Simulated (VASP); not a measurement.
## CdTe: single point with PBE+D3(BJ)

System: CdTe, a slab with vacuum.

```xyz
4
Lattice="4.6795 0.0000 0.0000 -2.3398 4.0526 0.0000 0.0000 0.0000 18.5599" Properties=species:S:1:pos:R:3 pbc="T T T"
Cd    0.0000    2.7017    5.0300
Cd    5.4595    3.1520    9.5599
Te    2.3398    1.3509    4.5000
Te    3.1197    4.5029    9.0300
```

This cell differs from its parent crystal: layers slid over each other.

| Property | Result |
| --- | --- |
| Program | VASP 6.6.1 |
| Task | single point |
| Functional | PBE |
| Dispersion | D3(BJ) |
| Potentials or basis | VASP PAW PBE potentials, release 64 (Cd, Te) |
| Cutoff | 400 eV |
| k mesh | 6 × 6 × 1 |
| Occupations | gaussian, width 0.05 eV |
| Spin | no spin polarisation |
| Dipole correction | yes |
| Further INCAR settings | ALGO = Normal; EDIFF = 1e-06; NBANDS = 26; NELMDL = -8 |

```yaml
Largest_force: 0.114 eV/Å
Band_gap_on_the_k_mesh: 0.58 eV
Dispersion_energy_per_atom: -0.202 eV
```

Forces in eV/Å, atoms in the order of the input:
```
Cd  -0.013 -0.008  0.099
Cd   0.018  0.011 -0.015
Te   0.024  0.014  0.024
Te  -0.029 -0.017 -0.109
```

Levels at points of the mesh, in eV from the valence-band top:
| k point | band 14 | band 15 | band 16 | band 17 | band 18 | band 19 | band 20 | band 21 | band 22 | band 23 |
| --- | --- | --- | --- | --- | --- | --- | --- | --- | --- | --- |
| (0.00, 0.00, 0.00) | -1.24 | -0.73 | -0.72 | 0.00 | 0.00 | 0.58 | 1.32 | 3.39 | 4.63 | 4.66 |
| (0.50, 0.00, 0.00) | -3.70 | -1.81 | -1.11 | -1.08 | -0.33 | 1.79 | 2.38 | 3.05 | 3.72 | 5.56 |
| (0.00, 0.50, 0.00) | -3.69 | -1.80 | -1.15 | -1.05 | -0.33 | 1.82 | 2.34 | 2.96 | 3.79 | 5.54 |

Run time: 3.1 min on 1 thread of Intel Xeon 8481C, with other jobs on the host, peak memory 0.39 GiB.

Caveat: the cell differs from its parent crystal (layers slid over each other); semilocal functionals underestimate gaps, and a narrow one can read as zero; spin-orbit coupling is left out, which moves the levels of the heavy elements.
